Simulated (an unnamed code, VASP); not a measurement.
## In3TeMo3 in VASP and in the unnamed code

```
In Te Mo
1.0
     5.38266    0.00000    0.00000
     0.00000    5.38266    0.00000
     0.00000    0.00000    5.92974
In Te Mo
3 1 3
Cartesian
  0.0000 2.6913 0.0000
  2.6913 0.0000 0.0000
  0.0000 0.0000 0.0000
  0.0000 0.0000 2.9649
  0.0000 2.6913 2.9649
  2.6913 0.0000 2.9649
  2.6913 2.6913 2.9649
```

Alike in both runs: functional PBE; k mesh 3 × 3 × 3; occupations gaussian, width 0.2 eV; no spin polarisation.

The unnamed code relaxed the structure, and its values are those at the end. VASP's run is a single point on that final structure, the one shown.

|  | VASP | unnamed code |
| --- | --- | --- |
| version | VASP 6.6.1 | unnamed code |
| potentials or method | VASP PAW PBE potentials, release 64 (In_d, Te, Mo_sv) | scalar-relativistic, plane waves, PAW |
| plane-wave cutoff (eV) | 500 | 420 |
| valence electrons in the cell | 87 | 97 |

|  | VASP | unnamed code | unnamed code less VASP |
| --- | --- | --- | --- |
| gap on the k mesh at the Fermi level (eV) | none | none | - |
| pressure (GPa) | 0.1 | 0.1 | -0.04 |

A gap of «none» marks a metal or a gap that the smearing closes. VASP's potentials hold 87 valence electrons a cell and the unnamed code's 97, so a difference there can come from the potentials and not from the codes.

The k mesh is coarse, so the values compare programs but aren't converged. Neither program's run includes spin-orbit coupling.

How long it took:

|  | VASP | unnamed code |
| --- | --- | --- |
| wall time | not given | 29 s |
| run on | 1 core | 1 thread |
| processor | Intel Xeon 8259CL | Arm Neoverse V2 |
| launch command | `mpirun -np 1 vasp_std > vasp.out` | `dft run input.yaml --threads 1 --pin off --max-ram 2560MiB --backend cpu --events-out ev --progress --plain --runs-dir out` |

Each time is that of a single run on a host shared with other jobs, which can slow it. The unnamed code's time covers its whole relaxation, of 6 steps. The unnamed code was a development build. These times show the scale of the cost.
